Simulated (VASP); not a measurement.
# In5GaN6 (P-4m2) in VASP: single point with PBE

Aim: the single point of In5GaN6 with PBE.

All numbers are computed with VASP 6.6.1; they aren't measurements. Logs are shortened: lines on timing, memory, paths and dates and some standing lists are left out, and cuts for length are marked.

### 1 The cell of the first run

It takes space group P-4m2 (No. 115, tetragonal). The conventional cell has a = 3.507 Å, b = 3.507 Å, c = 14.972 Å, α = 90.00°, β = 90.00°, γ = 90.00°. Within 2.9 Å of In (site symmetry 2mm) lie 4 N at 2.18 Å. In (site symmetry 2mm) has 4 N at 2.18 Å within 2.9 Å. Within 2.9 Å of In (site symmetry -4m2) lie 4 N at 2.18 Å. Within 2.7 Å of Ga (site symmetry -4m2) lie 4 N at 2.03 Å. N (site symmetry 2mm) has 4 In at 2.18 Å within 2.9 Å. Within 2.9 Å of N (site symmetry 2mm) lie 4 In at 2.18 Å. N (site symmetry 2mm) has 2 Ga at 2.03 Å and 2 In at 2.18 Å within 2.7 Å.

### 2 Single point, PBE, collinear spin, ferromagnetic start

The input, INCAR:

```
SYSTEM = In5GaN6
  PREC = Accurate
  ENCUT = 600
  EDIFF = 1E-6
  ISMEAR = 0
  SIGMA = 0.1
  LREAL = .False.
  LASPH = .True.
  NELM = 200
  ALGO = Normal
  ISIF = 2
  LWAVE = .False.
  LCHARG = .False.
  ISPIN = 2
  MAGMOM = 0 0 0 0 0 0 1 1 1 1 1 1
  LORBIT = 11
  GGA = PE
  NBANDS = 70
  GGA_COMPAT = .False.
```

The input, KPOINTS:

```
Automatic mesh
0
Gamma
  6 6 1
  0 0 0
```

The input, POSCAR:

```
In5GaN6
1.0
    3.5065441578      0.0000000000      0.0000000000
    0.0000000000      3.5065441578      0.0000000000
    0.0000000000      0.0000000000     14.9720037338
In Ga N
5 1 6
Direct
    0.5000000000      0.5000000000      0.1547496822
    0.0000000000      0.0000000000      0.3273471262
    0.5000000000      0.5000000000      0.5000000000
    0.0000000000      0.0000000000      0.6726528738
    0.5000000000      0.5000000000      0.8452503178
    0.0000000000      0.0000000000      0.0000000000
    0.5000000000      0.0000000000      0.2410666140
    0.0000000000      0.5000000000      0.4136855208
    0.5000000000      0.0000000000      0.5863144792
    0.0000000000      0.5000000000      0.7589333860
    0.5000000000      0.0000000000      0.9320154560
    0.0000000000      0.5000000000      0.0679845440
```

Potentials or basis: VASP PAW PBE potentials, release 64 (In_d, Ga_d, N).

On the command line:

```sh
$ cat potpaw_PBE.64/In_d/POTCAR potpaw_PBE.64/Ga_d/POTCAR potpaw_PBE.64/N/POTCAR > POTCAR
$ mpirun -np 1 vasp_std > vasp.out
```

OUTCAR:

```text
SYSTEM = In5GaN6
   PREC = Accurate
   ENCUT = 600
   EDIFF = 1E-6
   ISMEAR = 0
   LREAL = .False.
   LASPH = .True.
   NELM = 200
   ISIF = 2
   ISPIN = 2
   LORBIT = 11
   GGA = PE

 ion  position               nearest neighbor table
   1  0.500  0.500  0.155-   7 2.18   7 2.18  12 2.18  12 2.18   6 3.39   6 3.39   6 3.39   6 3.39
                             2 3.58   2 3.58   2 3.58   2 3.58
   2  0.000  0.000  0.327-   7 2.18   7 2.18   8 2.18   8 2.18   1 3.58   1 3.58   1 3.58   1 3.58
                             3 3.58   3 3.58   3 3.58   3 3.58
   3  0.500  0.500  0.500-   8 2.18   9 2.18   9 2.18   8 2.18   2 3.58   4 3.58   2 3.58   2 3.58
                             4 3.58   4 3.58   2 3.58   4 3.58
   4  0.000  0.000  0.673-  10 2.18  10 2.18   9 2.18   9 2.18   5 3.58   5 3.58   5 3.58   5 3.58
                             3 3.58   3 3.58   3 3.58   3 3.58
   5  0.500  0.500  0.845-  10 2.18  10 2.18  11 2.18  11 2.18   6 3.39   6 3.39   6 3.39   6 3.39
                             4 3.58   4 3.58   4 3.58   4 3.58
   6  0.000  0.000  0.000-  11 2.03  12 2.03  12 2.03  11 2.03   1 3.39   5 3.39   1 3.39   1 3.39
                             5 3.39   5 3.39   1 3.39   5 3.39
   7  0.500  0.000  0.241-   2 2.18   2 2.18   1 2.18   1 2.18
   8  0.000  0.500  0.414-   3 2.18   3 2.18   2 2.18   2 2.18
   9  0.500  0.000  0.586-   3 2.18   3 2.18   4 2.18   4 2.18
  10  0.000  0.500  0.759-   4 2.18   4 2.18   5 2.18   5 2.18
  11  0.500  0.000  0.932-   6 2.03   6 2.03   5 2.18   5 2.18
  12  0.000  0.500  0.068-   6 2.03   6 2.03   1 2.18   1 2.18

  LATTYP: Found a simple tetragonal cell.
 ALAT       =     3.5065441578
 C/A-ratio  =     4.2697319811

  Lattice vectors:

 A1 = (   3.5065441578,   0.0000000000,   0.0000000000)
 A2 = (   0.0000000000,   3.5065441578,   0.0000000000)
 A3 = (   0.0000000000,   0.0000000000,  14.9720037338)

Analysis of symmetry for initial positions (statically):
=====================================================================
 Subroutine PRICEL returns:
 Original cell was already a primitive cell.

 Routine SETGRP: Setting up the symmetry group for a
 simple tetragonal supercell.

 Subroutine GETGRP returns: Found  8 space group operations
 (whereof  8 operations were pure point group operations)
 out of a pool of 16 trial point group operations.

The static configuration has the point symmetry D_2d.

Analysis of symmetry for dynamics (positions and initial velocities):
=====================================================================
 Subroutine PRICEL returns:
 Original cell was already a primitive cell.

 Routine SETGRP: Setting up the symmetry group for a
 simple tetragonal supercell.

 Subroutine GETGRP returns: Found  8 space group operations
 (whereof  8 operations were pure point group operations)
 out of a pool of 16 trial point group operations.

The dynamic configuration has the point symmetry D_2d.

Analysis of structural, dynamic, and magnetic symmetry:
=====================================================================
 Subroutine PRICEL returns:
 Original cell was already a primitive cell.

 Routine SETGRP: Setting up the symmetry group for a
 simple tetragonal supercell.

 Subroutine GETGRP returns: Found  8 space group operations
 (whereof  8 operations were pure point group operations)
 out of a pool of 16 trial point group operations.

The overall configuration has the point symmetry D_2d.

 Subroutine INISYM returns: Found  8 space group operations
 (whereof  8 operations are pure point group operations),
 and found     1 'primitive' translations

----------------------------------------------------------------------------------------

                                     Primitive cell

  volume of cell :     184.0935

  direct lattice vectors                    reciprocal lattice vectors
     3.506544158  0.000000000  0.000000000     0.285181066  0.000000000  0.000000000
     0.000000000  3.506544158  0.000000000     0.000000000  0.285181066  0.000000000
     0.000000000  0.000000000 14.972003734     0.000000000  0.000000000  0.066791327

  length of vectors
     3.506544158  3.506544158 14.972003734     0.285181066  0.285181066  0.066791327

  position of ions in fractional coordinates (direct lattice)
     0.500000000  0.500000000  0.154749682
     0.000000000  0.000000000  0.327347126
     0.500000000  0.500000000  0.500000000
     0.000000000  0.000000000  0.672652874
     0.500000000  0.500000000  0.845250318
     0.000000000  0.000000000  0.000000000
     0.500000000  0.000000000  0.241066614
     0.000000000  0.500000000  0.413685521
     0.500000000  0.000000000  0.586314479
     0.000000000  0.500000000  0.758933386
     0.500000000  0.000000000  0.932015456
     0.000000000  0.500000000  0.067984544

  ion indices of the primitive-cell ions
   primitive index   ion index
                 1           1
                 2           2
                 3           3
                 4           4
[... 41 lines left out ...]
  0.166667  0.166667  0.000000      4.000000
  0.333333  0.166667  0.000000      8.000000
  0.500000  0.166667  0.000000      4.000000
  0.333333  0.333333  0.000000      4.000000
  0.500000  0.333333  0.000000      4.000000
  0.500000  0.500000  0.000000      1.000000
   k-points           NKPTS =     10   k-points in BZ     NKDIM =     10   number of bands    NBANDS=     70
   number of dos      NEDOS =    301   number of ions     NIONS =     12
   total plane-waves  NPLWV =  94080
   dimension x,y,z NGX =    28 NGY =   28 NGZ =  120
   dimension x,y,z NGXF=    56 NGYF=   56 NGZF=  240
   ions per type =               5   1   6
   NGX,Y,Z   is equivalent  to a cutoff of  13.27, 13.27, 13.32 a.u.
   NGXF,Y,Z  is equivalent  to a cutoff of  26.55, 26.55, 26.65 a.u.
 SYSTEM =  In5GaN6
   PREC   = accura    normal or accurate (medium, high low for compatibility)
   ISTART =      0    job   : 0-new  1-cont  2-samecut
   ICHARG =      2    charge: 1-file 2-atom 10-const
   ISPIN  =      2    spin polarized calculation?
   LNONCOLLINEAR =      F non collinear calculations
   LSORBIT =      F    spin-orbit coupling
   LASPH  =      T    aspherical Exc in radial PAW
   ENCUT  =  600.0 eV  44.10 Ry    6.64 a.u.   7.00  7.00 29.90*2*pi/ulx,y,z
   NELM   =    200;   NELMIN=  2; NELMDL= -5     # of ELM steps
   EDIFF  = 0.1E-05   stopping-criterion for ELM
   LREAL  =      F    real-space projection
   EDIFFG = 0.1E-04   stopping-criterion for IOM
   NSW    =      0    number of steps for IOM
   IBRION =     -1    ionic relax: 0-MD 1-quasi-New 2-CG
   NFREE  =      0    steps in history (QN), initial steepest desc. (CG)
   ISIF   =      2    stress and relaxation
   ISYM   =      2    0-nonsym 1-usesym 2-fastsym
   POTIM  = 0.5000    time-step for ionic-motion
   TEBEG  =    0.0;   TEEND  =   0.0 temperature during run
   PSTRESS=    0.0 pullay stress
   NELECT =     108.0000    total number of electrons
   NUPDOWN=      -1.0000    fix difference up-down
   EMIN   =  10.00;   EMAX   =-10.00  energy-range for DOS
   EFERMI =   0.00;   METHOD = LEGACY
   ISMEAR =     0;   SIGMA  =   0.10  broadening in eV -4-tet -1-fermi 0-gaus
   EFERMI_NEDOS =   21; number of points for ismear=-14 and -15
   IALGO  =     38    algorithm
   IMIX   =      4    mixing-type and parameters
     AMIX     =   0.40;   BMIX     =  1.00
     AMIX_MAG =   1.60;   BMIX_MAG =  1.00
  volume/ion in A,a.u.               =      15.34       103.53
  Fermi-wavevector in a.u.,A,eV,Ry     =   1.370471  2.589815 25.554342  1.878191
  Thomas-Fermi vector in A             =   2.496254
   LORBIT       =     11    0 simple, 1 ext, 2 COOP (PROOUT), +10 PAW based schemes
   GGA     = PE    functional components
   LHFCALC =     F    Hartree Fock is set to
   AEXX    =    0.0000 exact exchange contribution
   IVDW    =     0    specifies the selected vdW correction
   LEPSILON=     F    determine dielectric tensor
   LRPA    =     F    only Hartree local field effects (RPA)
 spin polarized calculation
 Gauss-broadening in eV      SIGMA  =   0.10
  energy-cutoff  :      600.00
  volume of cell :      184.09
 maximum number of plane-waves:      6180
   NGX = 15   NGY = 15   NGZ = 59

 number of electron     108.0000060 magnetization       0.0001736

 Free energy of the ion-electron system (eV)
  ---------------------------------------------------
  ext. energy  EPLUGINS =         0.00000000
  ---------------------------------------------------
  free energy    TOTEN  =       -65.26555956 eV

  energy without entropy =      -65.26036826  energy(sigma->0) =      -65.26296391

 E-fermi :   6.0278     XC(G=0): -10.6713

 val. band max:        6.0002323185   @ k =   0.0000   0.0000   0.0000
 cond. band min:       7.3002553362   @ k =   0.1667   0.0000   0.0000
 fundamental gap:      1.3000230177
 Fermi energy:         6.0278000870

 spin component 1

 k-point     1 :       0.0000    0.0000    0.0000
  band No.  band energies     occupation
      1      -8.8418      1.00000
      2      -8.7151      1.00000
      3      -8.6381      1.00000
      4      -8.6217      1.00000
      5      -8.4939      1.00000
      6      -8.4576      1.00000
[... 679 lines left out ...]
     65      12.1809      0.00000
     66      12.9742      0.00000
 Fermi energy:         6.0278000870

 spin component 2

 k-point     1 :       0.0000    0.0000    0.0000
  band No.  band energies     occupation
      1      -8.8418      1.00000
      2      -8.7151      1.00000
      3      -8.6381      1.00000
      4      -8.6217      1.00000
      5      -8.4939      1.00000
      6      -8.4576      1.00000
[... 679 lines left out ...]
     65      12.1809      0.00000
     66      12.9742      0.00000
 [bands above 66 left out]

------------------------ aborting loop because EDIFF is reached ----------------------------------------

  FORCE on cell =-STRESS in cart. coord.  units (eV):
  Direction    XX          YY          ZZ          XY          YZ          ZX
  --------------------------------------------------------------------------------------
  -------------------------------------------------------------------------------------
  Total       -0.2055067     -0.2055067     -0.1390274      0.0000000      0.0000000      0.0000000
  in kB       -1.7885378     -1.7885378     -1.2099643      0.0000000      0.0000000      0.0000000
  external PRESSURE =      -1.5956799 kB  Pullay stress =       0.0000000 kB

 VOLUME and BASIS-vectors are now :
 -----------------------------------------------------------------------------
  energy-cutoff  :      600.00
  volume of cell :      184.09
      direct lattice vectors                 reciprocal lattice vectors
     3.506544158  0.000000000  0.000000000     0.285181066  0.000000000  0.000000000
     0.000000000  3.506544158  0.000000000     0.000000000  0.285181066  0.000000000
     0.000000000  0.000000000 14.972003734     0.000000000  0.000000000  0.066791327

 POSITION                                       TOTAL-FORCE (eV/Angst)
 -----------------------------------------------------------------------------------
      1.75327      1.75327      2.31691        -0.000000     -0.000000     -0.011413
      0.00000      0.00000      4.90104        -0.000000      0.000000     -0.000336
      1.75327      1.75327      7.48600        -0.000000      0.000000      0.000000
      0.00000      0.00000     10.07096         0.000000      0.000000      0.000336
      1.75327      1.75327     12.65509        -0.000000     -0.000000      0.011413
      0.00000      0.00000      0.00000        -0.000000      0.000000      0.000000
      1.75327      0.00000      3.60925        -0.000000     -0.000000     -0.001978
      0.00000      1.75327      6.19370        -0.000000      0.000000     -0.000958
      1.75327      0.00000      8.77830         0.000000      0.000000      0.000958
      0.00000      1.75327     11.36275         0.000000      0.000000      0.001978
      1.75327      0.00000     13.95414        -0.000000      0.000000      0.005478
      0.00000      1.75327      1.01786        -0.000000     -0.000000     -0.005478
 -----------------------------------------------------------------------------------
    total drift:                                0.000000     -0.000000      0.000000

  FREE ENERGIE OF THE ION-ELECTRON SYSTEM (eV)
  ---------------------------------------------------
  free  energy   TOTEN  =       -65.2655595599 eV

  energy  without entropy=      -65.2603682609  energy(sigma->0) =      -65.26296391

 total charge

# of ion       s       p       d       tot
------------------------------------------
    1        0.762   0.750   9.987  11.499
    2        0.760   0.745   9.989  11.494
    3        0.761   0.745   9.989  11.494
    4        0.760   0.745   9.989  11.494
    5        0.762   0.750   9.987  11.499
    6        0.775   0.753  10.118  11.646
    7        1.245   2.378   0.000   3.624
    8        1.246   2.377   0.000   3.623
    9        1.246   2.377   0.000   3.623
   10        1.245   2.378   0.000   3.624
   11        1.240   2.394   0.000   3.633
   12        1.240   2.394   0.000   3.633
--------------------------------------------------
tot         12.043  18.786  60.057  90.887

 magnetization (x)

# of ion       s       p       d       tot
------------------------------------------
    1       -0.000   0.000  -0.000  -0.000
    2       -0.000   0.000   0.000  -0.000
    3       -0.000  -0.000  -0.000  -0.000
    4       -0.000   0.000   0.000  -0.000
    5       -0.000   0.000  -0.000  -0.000
    6       -0.000  -0.000  -0.000  -0.000
    7       -0.000  -0.000   0.000  -0.000
    8       -0.000  -0.000   0.000  -0.000
    9       -0.000  -0.000   0.000  -0.000
   10       -0.000  -0.000   0.000  -0.000
   11       -0.000  -0.000   0.000  -0.000
   12       -0.000  -0.000   0.000  -0.000
--------------------------------------------------
tot         -0.000  -0.000  -0.000  -0.000
```

Wall time 16 min (1 thread of Intel Xeon 8259CL, shared host); peak memory 0.51 GiB.

Results:

```yaml
Free_energy: -65.2656 eV
Pressure: -0.2 GPa
Largest_force: 0.011 eV/Å
Band_gap_on_the_k_mesh: zero (filled and empty bands touch)
Net_moment: 0.00 μB per cell
Valence_electrons_inside_the_program's_atomic_spheres: In 11.50, 11.49 (each value once); Ga 11.65; N 3.62, 3.63 (each value once)
```

Forces on the atoms (eV/Å):
```
In   0.000  0.000 -0.011
In   0.000  0.000  0.000
In   0.000  0.000  0.000
In   0.000  0.000  0.000
In   0.000  0.000  0.011
Ga   0.000  0.000  0.000
N    0.000  0.000 -0.002
N    0.000  0.000 -0.001
N    0.000  0.000  0.001
N    0.000  0.000  0.002
N    0.000  0.000  0.005
N    0.000  0.000 -0.005
```

Caveat: the k points lie up to 0.42 Å⁻¹ apart; semilocal functionals underestimate gaps, and a narrow one can read as zero; spin-orbit coupling is left out, which moves the levels of the heavy elements.

The gap in the log of VASP goes by the Fermi energy; the results here count the filled bands.